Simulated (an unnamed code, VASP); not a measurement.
## LuPb2: VASP beside the unnamed code

```
Lu Pb
1.0
    -1.84061    1.84061    6.51597
     1.84061   -1.84061    6.51597
     1.84061    1.84061   -6.51597
Lu Pb
1 2
Direct
  0.00000 0.00000 0.00000
  0.33300 0.33300 0.00000
  0.66700 0.66700 0.00000
```

Change from the starting cell: volume scaled by 0.98, crystal datasets.

Alike in both runs: task electric field gradients; functional PBEsol; k mesh 12 × 12 × 12; occupations fermi-dirac, width 0.05 eV; no spin polarisation.

```csv
,VASP,unnamed code
version,VASP 6.6.1,unnamed code
potentials or method,"VASP PAW PBE potentials, release 64 (Lu, Pb_d), cutoff 520 eV","all-electron PAW with datasets made for the crystal, scalar-relativistic"
```

```csv
,VASP,unnamed code,unnamed code less VASP
pressure (GPa),-3.0,-2.9,+0.02
"traceless stress, the component that is largest in VASP (GPa)",-0.75,-0.74,+0.005
rms of the force components (eV/Å),0.169,0.172,+0.0028
size of Vzz on the site where it differs most (V/Å²),85.3,99.9,+14.61
```

VASP's potentials were made for PBE, not for PBEsol. Atom by atom the forces differ by 0.003 eV/Å (rms over components). The unnamed code ran all-electron here, and VASP with PAW potentials.

Spin-orbit coupling is off throughout.

Time and hardware:

|  | VASP | unnamed code |
| --- | --- | --- |
| wall time | not given | 82 s |
| run on | 1 core | 1 thread |
| processor | Intel Xeon 8259CL | Arm Neoverse V2 |
| launch command | `mpirun -np 1 vasp_std > vasp.out` | `dft run input.yaml --threads 1 --pin off --max-ram 4096MiB --backend cpu --events-out ev --progress --plain --runs-dir out` |

Each run was timed once on a shared host, so it is rough. A run may also have computed things that aren't shown. The unnamed code was a development build.
